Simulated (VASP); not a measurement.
# CuGe (P4/mmm) in VASP: relaxation of cell and atoms with PBE

Aim: the relaxation of cell and atoms of CuGe with PBE.

Everything below comes from runs of VASP 6.6.1. Logs are shortened: lines on timing, memory, paths and dates and some standing lists are left out, and cuts for length are marked.

## Step 1: The cell of the first run

The structure is tetragonal, space group P4/mmm (No. 123). Conventional cell: a = 2.815 Å, b = 2.815 Å, c = 3.805 Å, α = 90.00°, β = 90.00°, γ = 90.00°. Cu (site symmetry 4/mmm) has 8 Ge at 2.75 Å and 4 Cu at 2.82 Å within 3.6 Å. Ge (site symmetry 4/mmm) has 8 Cu at 2.75 Å and 4 Ge at 2.82 Å within 3.6 Å.

## Step 2: Relaxation of cell and atoms, PBE

INCAR

```
PREC = Accurate
ENCUT = 600
EDIFF = 1E-7
ISMEAR = 0
SIGMA = 0.1
LREAL = False
LASPH = True
NELM = 80
ALGO = Normal
ISIF = 3
LWAVE = False
LCHARG = False
GGA = PE
IBRION = 2
NSW = 100
EDIFFG = -0.01
```

KPOINTS

```
regular mesh
0
Gamma
  14 14 12
```

POSCAR

```
CuGe
1.0
    2.8152492938      0.0000000000      0.0000000000
    0.0000000000      2.8152492938      0.0000000000
    0.0000000000      0.0000000000      3.8050299627
Cu Ge
1 1
Direct
    0.5000000000      0.5000000000      0.5000000000
    0.0000000000      0.0000000000      0.0000000000
```

Potentials or basis: VASP PAW PBE potentials, release 64 (Cu, Ge_d).

The run is started by

```sh
cat potpaw_PBE.64/Cu/POTCAR potpaw_PBE.64/Ge_d/POTCAR > POTCAR
mpirun -np 1 vasp_std > vasp.out
```

OUTCAR:

```text
PREC = Accurate
   ENCUT = 600
   EDIFF = 1E-7
   ISMEAR = 0
   LREAL = False
   LASPH = True
   NELM = 80
   ISIF = 3
   GGA = PE
   IBRION = 2
   NSW = 100
   EDIFFG = -0.01

 ion  position               nearest neighbor table
   1  0.500  0.500  0.500-   2 2.75   2 2.75   2 2.75   2 2.75   2 2.75   2 2.75   2 2.75   2 2.75

   2  0.000  0.000  0.000-   1 2.75   1 2.75   1 2.75   1 2.75   1 2.75   1 2.75   1 2.75   1 2.75

  LATTYP: Found a simple tetragonal cell.
 ALAT       =     2.8152492938
 C/A-ratio  =     1.3515783384

  Lattice vectors:

 A1 = (   2.8152492938,   0.0000000000,   0.0000000000)
 A2 = (   0.0000000000,   2.8152492938,   0.0000000000)
 A3 = (   0.0000000000,   0.0000000000,   3.8050299627)

Analysis of symmetry for initial positions (statically):
=====================================================================
 Subroutine PRICEL returns:
 Original cell was already a primitive cell.

 Routine SETGRP: Setting up the symmetry group for a
 simple tetragonal supercell.

 Subroutine GETGRP returns: Found 16 space group operations
 (whereof 16 operations were pure point group operations)
 out of a pool of 16 trial point group operations.

The static configuration has the point symmetry D_4h.

Analysis of symmetry for dynamics (positions and initial velocities):
=====================================================================
 Subroutine PRICEL returns:
 Original cell was already a primitive cell.

 Routine SETGRP: Setting up the symmetry group for a
 simple tetragonal supercell.

 Subroutine GETGRP returns: Found 16 space group operations
 (whereof 16 operations were pure point group operations)
 out of a pool of 16 trial point group operations.

The dynamic configuration has the point symmetry D_4h.

 Subroutine INISYM returns: Found 16 space group operations
 (whereof 16 operations are pure point group operations),
 and found     1 'primitive' translations

----------------------------------------------------------------------------------------

                                     Primitive cell

  volume of cell :      30.1573

  direct lattice vectors                    reciprocal lattice vectors
     2.815249294  0.000000000  0.000000000     0.355208330  0.000000000  0.000000000
     0.000000000  2.815249294  0.000000000     0.000000000  0.355208330  0.000000000
     0.000000000  0.000000000  3.805029963     0.000000000  0.000000000  0.262810020

  length of vectors
     2.815249294  2.815249294  3.805029963     0.355208330  0.355208330  0.262810020

  position of ions in fractional coordinates (direct lattice)
     0.500000000  0.500000000  0.500000000
     0.000000000  0.000000000  0.000000000

  ion indices of the primitive-cell ions
   primitive index   ion index
                 1           1
                 2           2

----------------------------------------------------------------------------------------

 KPOINTS: regular mesh

Automatic generation of k-mesh.
 Grid dimensions read from file:
 generate k-points for:   14   14   12

 Generating k-lattice:

  Cartesian coordinates                     Fractional coordinates (reciprocal lattice)
     0.025372024  0.000000000  0.000000000     0.071428571  0.000000000  0.000000000
     0.000000000  0.025372024  0.000000000     0.000000000  0.071428571  0.000000000
     0.000000000  0.000000000  0.021900835     0.000000000  0.000000000  0.083333333

  Length of vectors
     0.025372024  0.025372024  0.021900835

  Shift w.r.t. Gamma in fractional coordinates (k-lattice)
     0.000000000  0.000000000  0.000000000

 Subroutine IBZKPT returns following result:
 ===========================================

 Found    252 irreducible k-points:

 Following reciprocal coordinates:
            Coordinates               Weight
  0.000000  0.000000  0.000000      1.000000
  0.071429  0.000000  0.000000      4.000000
  0.142857  0.000000  0.000000      4.000000
  0.214286  0.000000  0.000000      4.000000
  0.285714  0.000000  0.000000      4.000000
  0.357143  0.000000  0.000000      4.000000
[... 16 lines left out ...]
  0.285714  0.214286  0.000000      8.000000
  0.357143  0.214286  0.000000      8.000000
 [... further k-points ...]
   k-points           NKPTS =    252   k-points in BZ     NKDIM =    252   number of bands    NBANDS=     16
   number of dos      NEDOS =    301   number of ions     NIONS =      2
   total plane-waves  NPLWV =  17280
   dimension x,y,z NGX =    24 NGY =   24 NGZ =   30
   dimension x,y,z NGXF=    48 NGYF=   48 NGZF=   60
   ions per type =               1   1
   NGX,Y,Z   is equivalent  to a cutoff of  14.17, 14.17, 13.11 a.u.
   NGXF,Y,Z  is equivalent  to a cutoff of  28.34, 28.34, 26.21 a.u.
 SYSTEM =  unknown system
   PREC   = accura    normal or accurate (medium, high low for compatibility)
   ISTART =      0    job   : 0-new  1-cont  2-samecut
   ICHARG =      2    charge: 1-file 2-atom 10-const
   ISPIN  =      1    spin polarized calculation?
   LNONCOLLINEAR =      F non collinear calculations
   LSORBIT =      F    spin-orbit coupling
   LASPH  =      T    aspherical Exc in radial PAW
   ENCUT  =  600.0 eV  44.10 Ry    6.64 a.u.   5.62  5.62  7.60*2*pi/ulx,y,z
   NELM   =     80;   NELMIN=  2; NELMDL= -5     # of ELM steps
   EDIFF  = 0.1E-06   stopping-criterion for ELM
   LREAL  =      F    real-space projection
   EDIFFG = -.1E-01   stopping-criterion for IOM
   NSW    =    100    number of steps for IOM
   IBRION =      2    ionic relax: 0-MD 1-quasi-New 2-CG
   NFREE  =      1    steps in history (QN), initial steepest desc. (CG)
   ISIF   =      3    stress and relaxation
   ISYM   =      2    0-nonsym 1-usesym 2-fastsym
   POTIM  = 0.5000    time-step for ionic-motion
   TEBEG  =    0.0;   TEEND  =   0.0 temperature during run
   PSTRESS=    0.0 pullay stress
   NELECT =      25.0000    total number of electrons
   NUPDOWN=      -1.0000    fix difference up-down
   EMIN   =  10.00;   EMAX   =-10.00  energy-range for DOS
   EFERMI =   0.00;   METHOD = LEGACY
   ISMEAR =     0;   SIGMA  =   0.10  broadening in eV -4-tet -1-fermi 0-gaus
   EFERMI_NEDOS =   21; number of points for ismear=-14 and -15
   IALGO  =     38    algorithm
   IMIX   =      4    mixing-type and parameters
     AMIX     =   0.40;   BMIX     =  1.00
     AMIX_MAG =   1.60;   BMIX_MAG =  1.00
  volume/ion in A,a.u.               =      15.08       101.76
  Fermi-wavevector in a.u.,A,eV,Ry     =   1.537886  2.906184 32.179062  2.365094
  Thomas-Fermi vector in A             =   2.644332
   LORBIT       =      0    0 simple, 1 ext, 2 COOP (PROOUT), +10 PAW based schemes
   GGA     = PE    functional components
   LHFCALC =     F    Hartree Fock is set to
   AEXX    =    0.0000 exact exchange contribution
   IVDW    =     0    specifies the selected vdW correction
   LEPSILON=     F    determine dielectric tensor
   LRPA    =     F    only Hartree local field effects (RPA)
 conjugate gradient relaxation of ions
 non-spin polarized calculation
 Gauss-broadening in eV      SIGMA  =   0.10
  energy-cutoff  :      600.00
  volume of cell :       30.16
 maximum number of plane-waves:      1027
 NGX is ok and might be reduce to    24

--------------------------------------- Ionic step        1  -------------------------------------------

 number of electron      24.9999984 magnetization

 Free energy of the ion-electron system (eV)
  ---------------------------------------------------
  ext. energy  EPLUGINS =         0.00000000
  ---------------------------------------------------
  free energy    TOTEN  =        -7.87037653 eV

  energy without entropy =       -7.86664601  energy(sigma->0) =       -7.86851127

------------------------ aborting loop because EDIFF is reached ----------------------------------------

  FORCE on cell =-STRESS in cart. coord.  units (eV):
  Direction    XX          YY          ZZ          XY          YZ          ZX
  --------------------------------------------------------------------------------------
  -------------------------------------------------------------------------------------
  Total        0.0971466      0.0971466     -0.1459543      0.0000000      0.0000000     -0.0000000
  in kB        5.1611507      5.1611507     -7.7541781      0.0000000      0.0000000     -0.0000000
  external PRESSURE =       0.8560411 kB  Pullay stress =       0.0000000 kB
[... 201 lines left out ...]
  energy  without entropy=       -7.8685385862  energy(sigma->0) =       -7.87040844

--------------------------------------- Ionic step        7  -------------------------------------------

 number of electron      24.9999983 magnetization

 Free energy of the ion-electron system (eV)
  ---------------------------------------------------
  ext. energy  EPLUGINS =         0.00000000
  ---------------------------------------------------
  free energy    TOTEN  =        -7.87231421 eV

  energy without entropy =       -7.86857025  energy(sigma->0) =       -7.87044223

 E-fermi :   7.4685     XC(G=0): -11.9389

 val. band max:        7.4583859482   @ k =   0.5000   0.1429   0.2500
 cond. band min:       7.4800633168   @ k =   0.5000   0.0714   0.4167
 fundamental gap:      0.0216773686
 Fermi energy:         7.4685056375

 k-point     1 :       0.0000    0.0000    0.0000
  band No.  band energies     occupation
      1     -17.3140      2.00000
      2     -17.2226      2.00000
      3     -17.1591      2.00000
      4     -17.1591      2.00000
      5     -17.1536      2.00000
      6      -5.1093      2.00000
[... 8 lines left out ...]
     15      12.4113      0.00000
     16      16.8658      0.00000
[... 420 lines left out ...]
  band No.  band energies     occupation
      1     -17.2133      2.00000
      2     -17.2047      2.00000
      3     -17.2007      2.00000
      4     -17.1755      2.00000
      5     -17.1530      2.00000
      6      -2.0303      2.00000
[... 8 lines left out ...]
     15      11.7812      0.00000
     16      15.4889      0.00000

 [... further k-points ...]
[... 5 lines left out ...]
  --------------------------------------------------------------------------------------
  -------------------------------------------------------------------------------------
  Total       -0.0034679     -0.0034679     -0.0027644      0.0000000     -0.0000000     -0.0000000
  in kB       -0.1838659     -0.1838659     -0.1465663      0.0000000     -0.0000000     -0.0000000
  external PRESSURE =      -0.1714327 kB  Pullay stress =       0.0000000 kB
[... 17 lines left out ...]
  FREE ENERGIE OF THE ION-ELECTRON SYSTEM (eV)
  ---------------------------------------------------
  free  energy   TOTEN  =        -7.8723142091 eV

  energy  without entropy=       -7.8685702472  energy(sigma->0) =       -7.87044223

 reached required accuracy - stopping structural energy minimisation
```

Run time: 2.8 min. Hardware: 1 thread of Intel Xeon 6975P-C (Granite Rapids), shared host; peak memory 0.29 GiB.

Results:

```yaml
Free_energy: -7.8723 eV
Relaxed_volume: 15.11 Å³/atom
Relaxed_cell: a = 2.838 Å, b = 2.838 Å, c = 3.751 Å, α = 90.00°, β = 90.00°, γ = 90.00°
Space_group_after_relaxing_to_0.1_Å: P4/mmm (No. 123)
Energy_gained_by_relaxing: 1.0 meV/atom
Ionic_steps: 7
Pressure_after_relaxing: 0.0 GPa
Band_gap_on_the_k_mesh: zero (an odd number of electrons rules out a gap without spin polarisation)
```

The path:
```csv
step,energy change (eV),largest force (eV/Å),pressure (GPa),volume (Å³)
1,0.0000,0.0000,0.09,30.16
2,-0.0008,0.0000,-0.03,30.19
3,-0.0019,0.0000,-0.13,30.27
4,-0.0019,0.0000,-0.21,30.29
5,-0.0019,0.0000,-0.19,30.28
6,-0.0019,0.0000,0.28,30.16
7,-0.0019,0.0000,-0.02,30.22
```

Final structure:
```
Cu Ge
1.0
     2.83843    0.00000    0.00000
     0.00000    2.83843    0.00000
     0.00000    0.00000    3.75073
Cu Ge
1 1
Direct
  0.50000 0.50000 0.50000
  0.00000 0.00000 0.00000
```

Caveat: an odd number of electrons without spin polarisation forces a metal; a magnetic or distorted state may lie lower.

The gap in the log of VASP goes by the Fermi energy; the results here count the filled bands.